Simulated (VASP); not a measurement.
A run of VASP 6.6.1:

Contents of INCAR:

```
SYSTEM = BaZrO3
  ALGO = Normal
  EDIFF = 1E-6
  ENCUT = 600
  GGA = PE
  GGA_COMPAT = .FALSE.
  ISIF = 2
  ISMEAR = 1
  LASPH = .TRUE.
  LCHARG = .TRUE.
  LELF = .TRUE.
  LREAL = .FALSE.
  LVHAR = .TRUE.
  LWAVE = .FALSE.
  NBANDS = 28
  NELM = 120
  PREC = Accurate
  SIGMA = 0.05
```

File KPOINTS:

```
k-points
0
G
  4 4 4
  0 0 0
```

The input POSCAR:

```
BaZrO3
1.0
    4.2053548701      0.0000000000      0.0000000000
    0.0000000000      4.2053548701      0.0000000000
    0.0000000000      0.0000000000      4.2053548701
Ba Zr O
1 1 3
Direct
    0.0000000000      0.0000000000      0.0000000000
    0.5000000000      0.5000000000      0.5000000000
    0.5000000000      0.5000000000      0.0000000000
    0.5000000000      0.0000000000      0.5000000000
    0.0000000000      0.5000000000      0.5000000000
```

Potentials or basis: VASP PAW PBE potentials, release 64 (Ba_sv, Zr_sv, O).

The run is started by

```sh
$ cat potpaw_PBE.64/Ba_sv/POTCAR potpaw_PBE.64/Zr_sv/POTCAR potpaw_PBE.64/O/POTCAR > POTCAR
$ mpirun -np 1 vasp_std > vasp.out
```

Hardware: 1 thread of Intel Xeon 8481C (shared host).

Task: Estimate the wall time of this run.

Result: Wall time 25 s on 1 thread of Intel Xeon 8481C, with other jobs on the host, peak memory 0.21 GiB. Counts: scf iterations 14, k points 10.
